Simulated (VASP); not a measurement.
Input of a VASP 6.6.1 run:

File INCAR:

```
SYSTEM = GdO
PREC = Accurate
ENCUT = 520
EDIFF = 1E-6
ISMEAR = -1
SIGMA = 0.1
LREAL = .False.
LASPH = .True.
NELM = 150
ALGO = Normal
ISIF = 2
LWAVE = .False.
LCHARG = .False.
ISPIN = 2
MAGMOM = 9.1 0
LORBIT = 11
LMAXMIX = 6
GGA = PE
NBANDS = 23
```

File KPOINTS:

```
regular mesh
0
Gamma
  6 6 6
  0 0 0
```

File POSCAR:

```
GdO
1.0
    0.0000000000      2.7000000000      2.7000000000
    2.7000000000      0.0000000000      2.7000000000
    2.7000000000      2.7000000000      0.0000000000
Gd O
1 1
Direct
    0.9834507407      0.0020092593      0.0065107407
    0.2134500000      0.2530300000      0.2548900000
```

Potentials or basis: VASP PAW PBE potentials, release 64 (Gd, O).

Run with:

```sh
$ cat potpaw_PBE.64/Gd/POTCAR potpaw_PBE.64/O/POTCAR > POTCAR
$ mpirun -np 1 vasp_std > vasp.out
```

What does it give for the pressure?

-0.1 GPa.

What does it give for the site moments?

Gd +6.84; O -0.01 μB.

Predict the largest force.

0.180 eV/Å.

Predict the net moment.

7.52 μB per cell.

Forces in eV/Å, atoms in the order of the input:
```
Gd  -0.052 -0.128 -0.115
O    0.052  0.128  0.115
```

Caveat: a cell with one magnetic atom can't hold antiferromagnetic order, which such compounds often take. The state reached can hang on the start; a lower one may exist.

The PBE single point behind this (2 atoms in its input) needed 7.6 min (wall time) on one MPI rank of Intel Xeon 8259CL. The host was shared, so the time is rough.
